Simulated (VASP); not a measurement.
# NbAl2 (P-1) in VASP: single point with PBE

Aim: the single point of NbAl2 with PBE.

Program: VASP 6.6.1. These are calculated values, not measurements. Logs are shortened: lines on timing, memory, paths and dates and some standing lists are left out, and cuts for length are marked.

## 1. The cell of the first run

The typed cell holds 6 atoms: a = 2.924 Å, b = 5.499 Å, c = 6.598 Å, α = 102.26°, β = 93.85°, γ = 101.90°.

## 2. Single point, PBE, collinear spin

INCAR reads:

```
  PREC = Accurate
  ENCUT = 520
  EDIFF = 1E-6
  ISMEAR = 0
  SIGMA = 0.1
  LREAL = False
  LASPH = True
  NELM = 150
  ALGO = Normal
  ISIF = 2
  LWAVE = False
  LCHARG = True
  ISPIN = 2
  MAGMOM = 0 0 0 0 1 1
  LORBIT = 11
  LMAXMIX = 4
  GGA = PE
  LELF = True
  LVHAR = True
  NBANDS = 32
```

KPOINTS reads:

```
Automatic mesh
0
Gamma
  6 4 4
```

POSCAR reads:

```
NbAl2
1.0
    2.9238673662      0.0000000000      0.0000000000
   -1.1336142462      5.3805684996      0.0000000000
   -0.4426841179     -1.5254720647      6.4036323019
Al Nb
4 2
Direct
    0.1907731596      0.3917620597      0.6384261748
    0.1076572252      0.2681191245      0.0257749154
    0.8092268404      0.6082379403      0.3615738252
    0.8923427748      0.7318808755      0.9742250846
    0.5738480342      0.0602515993      0.3073800374
    0.4261519658      0.9397484007      0.6926199626
```

Potentials or basis: VASP PAW PBE potentials, release 64 (Al, Nb_sv).

Started as:

```sh
cat potpaw_PBE.64/Al/POTCAR potpaw_PBE.64/Nb_sv/POTCAR > POTCAR
mpirun -np 1 vasp_std > vasp.out
```

OUTCAR:

```text
PREC = Accurate
   ENCUT = 520
   EDIFF = 1E-6
   ISMEAR = 0
   LREAL = False
   LASPH = True
   NELM = 150
   ISIF = 2
   ISPIN = 2
   LORBIT = 11
   GGA = PE

 ion  position               nearest neighbor table
   1  0.191  0.392  0.638-   3 2.68   5 2.79   2 2.79   6 2.80   6 2.89   4 2.89   3 2.92   4 2.94
                             5 2.97   6 3.08
   2  0.108  0.268  0.026-   5 2.78   1 2.79   5 2.80   4 2.83   4 2.83   6 2.87   6 2.88   3 2.89
                             3 2.94   4 3.15
   3  0.809  0.608  0.362-   1 2.68   6 2.79   4 2.79   5 2.80   5 2.89   2 2.89   1 2.92   2 2.94
                             6 2.97   5 3.08
   4  0.892  0.732  0.974-   6 2.78   3 2.79   6 2.80   2 2.83   2 2.83   5 2.87   5 2.88   1 2.89
                             1 2.94   2 3.15
   5  0.574  0.060  0.307-   2 2.78   1 2.79   2 2.80   3 2.80   6 2.80   4 2.87   4 2.88   3 2.89
                             1 2.97   3 3.08
   6  0.426  0.940  0.693-   4 2.78   3 2.79   4 2.80   1 2.80   5 2.80   2 2.87   2 2.88   1 2.89
                             3 2.97   1 3.08

  LATTYP: Found a triclinic cell.
 ALAT       =     5.6705840627
 B/A-ratio  =     1.9822547600
 C/A-ratio  =     0.5156201432
 COS(alpha) =     0.0190342024
 COS(beta)  =     0.3157087701
 COS(gamma) =     0.7856262240

  Lattice vectors:

 A1 = (   1.7902531200,   5.3805684996,   0.0000000000)
 A2 = (   0.2139547559,   9.2356649345,   6.4036323019)
 A3 = (   2.9238673662,   0.0000000000,   0.0000000000)

Analysis of symmetry for initial positions (statically):
=====================================================================
 Subroutine PRICEL returns:
 Original cell was already a primitive cell.

 Routine SETGRP: Setting up the symmetry group for a
 triclinic supercell.

 Subroutine GETGRP returns: Found  2 space group operations
 (whereof  2 operations were pure point group operations)
 out of a pool of  2 trial point group operations.

The static configuration has the point symmetry S_2 .

Analysis of symmetry for dynamics (positions and initial velocities):
=====================================================================
 Subroutine PRICEL returns:
 Original cell was already a primitive cell.

 Routine SETGRP: Setting up the symmetry group for a
 triclinic supercell.

 Subroutine GETGRP returns: Found  2 space group operations
 (whereof  2 operations were pure point group operations)
 out of a pool of  2 trial point group operations.

The dynamic configuration has the point symmetry S_2 .

Analysis of structural, dynamic, and magnetic symmetry:
=====================================================================
 Subroutine PRICEL returns:
 Original cell was already a primitive cell.

 Routine SETGRP: Setting up the symmetry group for a
 triclinic supercell.

 Subroutine GETGRP returns: Found  2 space group operations
 (whereof  2 operations were pure point group operations)
 out of a pool of  2 trial point group operations.

The overall configuration has the point symmetry S_2 .

 Subroutine INISYM returns: Found  2 space group operations
 (whereof  2 operations are pure point group operations),
 and found     1 'primitive' translations

----------------------------------------------------------------------------------------

                                     Primitive cell

  volume of cell :     100.7424

  direct lattice vectors                    reciprocal lattice vectors
     2.923867366  0.000000000  0.000000000     0.342012778  0.072057545  0.040808932
    -1.133614246  5.380568500  0.000000000     0.000000000  0.185853967  0.044274097
    -0.442684118 -1.525472065  6.403632302     0.000000000  0.000000000  0.156161371

  length of vectors
     2.923867366  5.498690629  6.597692089     0.351895438  0.191054685  0.156161371

  position of ions in fractional coordinates (direct lattice)
     0.190773160  0.391762060  0.638426175
     0.107657225  0.268119124  0.025774915
     0.809226840  0.608237940  0.361573825
     0.892342775  0.731880876  0.974225085
     0.573848034  0.060251599  0.307380037
     0.426151966  0.939748401  0.692619963

  ion indices of the primitive-cell ions
   primitive index   ion index
                 1           1
                 2           2
                 3           3
                 4           4
                 5           5
                 6           6

----------------------------------------------------------------------------------------

 KPOINTS: Automatic mesh

Automatic generation of k-mesh.
 Grid dimensions read from file:
 generate k-points for:    6    4    4

 Generating k-lattice:

  Cartesian coordinates                     Fractional coordinates (reciprocal lattice)
     0.057002130  0.012009591  0.006801489     0.166666667 -0.000000000  0.000000000
     0.000000000  0.046463492  0.011068524     0.000000000  0.250000000  0.000000000
     0.000000000  0.000000000  0.039040343     0.000000000  0.000000000  0.250000000

  Length of vectors
     0.058649240  0.047763671  0.039040343

  Shift w.r.t. Gamma in fractional coordinates (k-lattice)
     0.000000000  0.000000000  0.000000000

 Subroutine IBZKPT returns following result:
 ===========================================

 Found     52 irreducible k-points:

 Following reciprocal coordinates:
            Coordinates               Weight
  0.000000  0.000000  0.000000      1.000000
  0.166667  0.000000 -0.000000      2.000000
  0.333333  0.000000  0.000000      2.000000
  0.500000  0.000000 -0.000000      1.000000
  0.000000  0.250000  0.000000      2.000000
  0.166667  0.250000 -0.000000      2.000000
[... 16 lines left out ...]
  0.333333  0.250000  0.250000      2.000000
  0.500000  0.250000  0.250000      2.000000
 [... further k-points ...]
   k-points           NKPTS =     52   k-points in BZ     NKDIM =     52   number of bands    NBANDS=     32
   number of dos      NEDOS =    301   number of ions     NIONS =      6
   total plane-waves  NPLWV =  50400
   dimension x,y,z NGX =    24 NGY =   42 NGZ =   50
   dimension x,y,z NGXF=    48 NGYF=   84 NGZF=  100
   ions per type =               4   2
   NGX,Y,Z   is equivalent  to a cutoff of  13.65, 12.70, 12.60 a.u.
   NGXF,Y,Z  is equivalent  to a cutoff of  27.29, 25.40, 25.20 a.u.
 SYSTEM =  unknown system
   PREC   = accura    normal or accurate (medium, high low for compatibility)
   ISTART =      0    job   : 0-new  1-cont  2-samecut
   ICHARG =      2    charge: 1-file 2-atom 10-const
   ISPIN  =      2    spin polarized calculation?
   LNONCOLLINEAR =      F non collinear calculations
   LSORBIT =      F    spin-orbit coupling
   LASPH  =      T    aspherical Exc in radial PAW
   ENCUT  =  520.0 eV  38.22 Ry    6.18 a.u.   5.44 10.22 12.27*2*pi/ulx,y,z
   NELM   =    150;   NELMIN=  2; NELMDL= -5     # of ELM steps
   EDIFF  = 0.1E-05   stopping-criterion for ELM
   LREAL  =      F    real-space projection
   EDIFFG = 0.1E-04   stopping-criterion for IOM
   NSW    =      0    number of steps for IOM
   IBRION =     -1    ionic relax: 0-MD 1-quasi-New 2-CG
   NFREE  =      0    steps in history (QN), initial steepest desc. (CG)
   ISIF   =      2    stress and relaxation
   ISYM   =      2    0-nonsym 1-usesym 2-fastsym
   POTIM  = 0.5000    time-step for ionic-motion
   TEBEG  =    0.0;   TEEND  =   0.0 temperature during run
   PSTRESS=    0.0 pullay stress
   NELECT =      38.0000    total number of electrons
   NUPDOWN=      -1.0000    fix difference up-down
   EMIN   =  10.00;   EMAX   =-10.00  energy-range for DOS
   EFERMI =   0.00;   METHOD = LEGACY
   ISMEAR =     0;   SIGMA  =   0.10  broadening in eV -4-tet -1-fermi 0-gaus
   EFERMI_NEDOS =   21; number of points for ismear=-14 and -15
   IALGO  =     38    algorithm
   IMIX   =      4    mixing-type and parameters
     AMIX     =   0.40;   BMIX     =  1.00
     AMIX_MAG =   1.60;   BMIX_MAG =  1.00
  volume/ion in A,a.u.               =      16.79       113.31
  Fermi-wavevector in a.u.,A,eV,Ry     =   1.182856  2.235274 19.036576  1.399149
  Thomas-Fermi vector in A             =   2.319102
   LORBIT       =     11    0 simple, 1 ext, 2 COOP (PROOUT), +10 PAW based schemes
   GGA     = PE    functional components
   LHFCALC =     F    Hartree Fock is set to
   AEXX    =    0.0000 exact exchange contribution
   IVDW    =     0    specifies the selected vdW correction
   LEPSILON=     F    determine dielectric tensor
   LRPA    =     F    only Hartree local field effects (RPA)
 spin polarized calculation
 Gauss-broadening in eV      SIGMA  =   0.10
  energy-cutoff  :      520.00
  volume of cell :      100.74
 maximum number of plane-waves:      2740
 NGX is ok and might be reduce to    24
   NGX = 11   NGY = 21   NGZ = 25

 number of electron      38.0000001 magnetization      -0.0062919

 number of electron      38.0000001 magnetization       0.0005010

 Free energy of the ion-electron system (eV)
  ---------------------------------------------------
  ext. energy  EPLUGINS =         0.00000000
  ---------------------------------------------------
  free energy    TOTEN  =       -36.62629016 eV

  energy without entropy =      -36.60790310  energy(sigma->0) =      -36.61709663

 E-fermi :   9.2307     XC(G=0): -11.0566

 val. band max:        9.2167825998   @ k =   0.1667   0.2500   0.2500
 cond. band min:       9.2382203007   @ k =   0.5000   0.0000  -0.0000
 fundamental gap:      0.0214377009
 Fermi energy:         9.2307113041

 spin component 1

 k-point     1 :       0.0000    0.0000    0.0000
  band No.  band energies     occupation
      1     -45.4192      1.00000
      2     -45.3500      1.00000
      3     -21.8057      1.00000
      4     -21.5768      1.00000
      5     -21.5040      1.00000
      6     -21.2450      1.00000
[... 23 lines left out ...]
     30      16.9711      0.00000
     31      17.0661      0.00000

 k-point     2 :       0.1667    0.0000   -0.0000
  band No.  band energies     occupation
      1     -45.3985      1.00000
      2     -45.3303      1.00000
      3     -21.7779      1.00000
      4     -21.5529      1.00000
      5     -21.4818      1.00000
      6     -21.2892      1.00000
[... 740 lines left out ...]
 k-point    24 :       0.5000    0.2500    0.2500
  band No.  band energies     occupation
      1     -45.3352      1.00000
      2     -45.2712      1.00000
      3     -21.8270      1.00000
      4     -21.7768      1.00000
      5     -21.6523      1.00000
      6     -21.4797      1.00000
[... 23 lines left out ...]
     30      14.5582      0.00000
     31      15.0469      0.00000

 [... further k-points ...]

 spin component 2

 k-point     1 :       0.0000    0.0000    0.0000
  band No.  band energies     occupation
      1     -45.4191      1.00000
      2     -45.3499      1.00000
      3     -21.8056      1.00000
      4     -21.5767      1.00000
      5     -21.5040      1.00000
      6     -21.2449      1.00000
[... 23 lines left out ...]
     30      16.9712      0.00000
     31      17.0661      0.00000

 k-point     2 :       0.1667    0.0000   -0.0000
  band No.  band energies     occupation
      1     -45.3984      1.00000
      2     -45.3302      1.00000
      3     -21.7778      1.00000
      4     -21.5528      1.00000
      5     -21.4818      1.00000
      6     -21.2891      1.00000
[... 740 lines left out ...]
 k-point    24 :       0.5000    0.2500    0.2500
  band No.  band energies     occupation
      1     -45.3351      1.00000
      2     -45.2711      1.00000
      3     -21.8269      1.00000
      4     -21.7767      1.00000
      5     -21.6522      1.00000
      6     -21.4796      1.00000
[... 23 lines left out ...]
     30      14.5583      0.00000
     31      15.0470      0.00000

 [... further k-points ...]

 [bands above 31 left out]

------------------------ aborting loop because EDIFF is reached ----------------------------------------

  FORCE on cell =-STRESS in cart. coord.  units (eV):
  Direction    XX          YY          ZZ          XY          YZ          ZX
  --------------------------------------------------------------------------------------
  -------------------------------------------------------------------------------------
  Total       -0.1266018     -0.0902819     -0.0709777      0.0045183     -0.0103000      0.0391654
  in kB       -2.0134381     -1.4358169     -1.1288080      0.0718580     -0.1638084      0.6228753
  external PRESSURE =      -1.5260210 kB  Pullay stress =       0.0000000 kB

 VOLUME and BASIS-vectors are now :
 -----------------------------------------------------------------------------
  energy-cutoff  :      520.00
  volume of cell :      100.74
      direct lattice vectors                 reciprocal lattice vectors
     2.923867366  0.000000000  0.000000000     0.342012778  0.072057545  0.040808932
    -1.133614246  5.380568500  0.000000000     0.000000000  0.185853967  0.044274097
    -0.442684118 -1.525472065  6.403632302     0.000000000  0.000000000  0.156161371

 POSITION                                       TOTAL-FORCE (eV/Angst)
 -----------------------------------------------------------------------------------
     -0.16893      1.13400      4.08825        -0.001120      0.004184      0.003102
     -0.00058      1.40331      0.16505         0.005839      0.012252      0.000955
      1.51650      2.72110      2.31539         0.001120     -0.004184     -0.003102
      1.34815      2.45178      6.23858        -0.005839     -0.012252     -0.000955
      1.47348     -0.14471      1.96835        -0.000374     -0.010964      0.012505
     -0.12591      3.99981      4.43528         0.000374      0.010964     -0.012505
 -----------------------------------------------------------------------------------
    total drift:                                0.000000      0.000000      0.000000

  FREE ENERGIE OF THE ION-ELECTRON SYSTEM (eV)
  ---------------------------------------------------
  free  energy   TOTEN  =       -36.6262901559 eV

  energy  without entropy=      -36.6079030953  energy(sigma->0) =      -36.61709663

 total charge

# of ion       s       p       d       tot
------------------------------------------
    1        0.416   0.375   0.000   0.791
    2        0.416   0.376   0.000   0.792
    3        0.416   0.375   0.000   0.791
    4        0.416   0.376   0.000   0.792
    5        2.184   6.000   2.523  10.707
    6        2.184   6.000   2.523  10.707
--------------------------------------------------
tot          6.032  13.502   5.045  24.579

 magnetization (x)

# of ion       s       p       d       tot
------------------------------------------
    1        0.000   0.000   0.000   0.000
    2        0.000   0.000   0.000   0.000
    3        0.000   0.000   0.000   0.000
    4        0.000   0.000   0.000   0.000
    5       -0.000   0.000   0.000   0.000
    6       -0.000   0.000   0.000   0.000
--------------------------------------------------
tot         -0.000   0.000   0.000   0.000
```

It took 3.5 min on 1 thread of AMD EPYC 9R45 (Zen 5), shared host; peak memory 0.38 GiB.

What came out:

* Free energy: -36.6263 eV
* Pressure: -0.2 GPa
* Largest force: 0.017 eV/Å
* Band gap on the k mesh: zero (filled and empty bands overlap)
* Net moment: 0.00 μB per cell
* Valence electrons inside the program's atomic spheres: Al 0.79; Nb 10.71

Forces in eV/Å, atoms in the order of the input:
```
Al  -0.001  0.004  0.003
Al   0.006  0.012  0.001
Al   0.001 -0.004 -0.003
Al  -0.006 -0.012 -0.001
Nb   0.000 -0.011  0.013
Nb   0.000  0.011 -0.013
```

Stress tensor (GPa, compression positive):
```
-0.20  0.01  0.06
 0.01 -0.14 -0.02
 0.06 -0.02 -0.11
```

Levels at points of the mesh, in eV from the Fermi level:
Spin up:
```csv
k point,band 17,band 18,band 19,band 20,band 21,band 22
"(0.00, 0.00, 0.00)",-1.51,-1.21,1.03,1.30,1.59,1.99
"(0.50, 0.00, 0.00)",-1.77,-1.09,-1.07,0.01,0.85,0.99
"(0.00, 0.50, 0.00)",-1.51,0.42,0.74,0.91,1.73,2.14
"(0.50, 0.50, 0.00)",-1.27,-1.26,-0.96,-0.56,0.30,1.62
"(0.00, 0.00, 0.50)",-1.62,-1.32,-0.21,1.39,1.91,1.93
"(0.50, 0.00, 0.50)",-1.81,-0.90,-0.34,0.77,0.78,1.15
"(0.00, 0.50, 0.50)",-1.53,-0.55,0.51,1.81,1.88,2.11
"(0.50, 0.50, 0.50)",-1.36,-0.81,-0.36,0.15,0.62,0.71
```
Spin down:
```tsv
k point	band 17	band 18	band 19	band 20	band 21	band 22
(0.00, 0.00, 0.00)	-1.51	-1.21	1.03	1.30	1.59	1.99
(0.50, 0.00, 0.00)	-1.77	-1.09	-1.07	0.01	0.85	0.99
(0.00, 0.50, 0.00)	-1.51	0.42	0.74	0.91	1.73	2.14
(0.50, 0.50, 0.00)	-1.27	-1.26	-0.96	-0.56	0.30	1.62
(0.00, 0.00, 0.50)	-1.62	-1.32	-0.21	1.39	1.91	1.93
(0.50, 0.00, 0.50)	-1.81	-0.90	-0.34	0.77	0.78	1.15
(0.00, 0.50, 0.50)	-1.53	-0.55	0.51	1.81	1.88	2.11
(0.50, 0.50, 0.50)	-1.36	-0.81	-0.36	0.15	0.62	0.71
```

Caveat: the k points lie up to 0.37 Å⁻¹ apart, too coarse for converged energies and pressures of a metal.
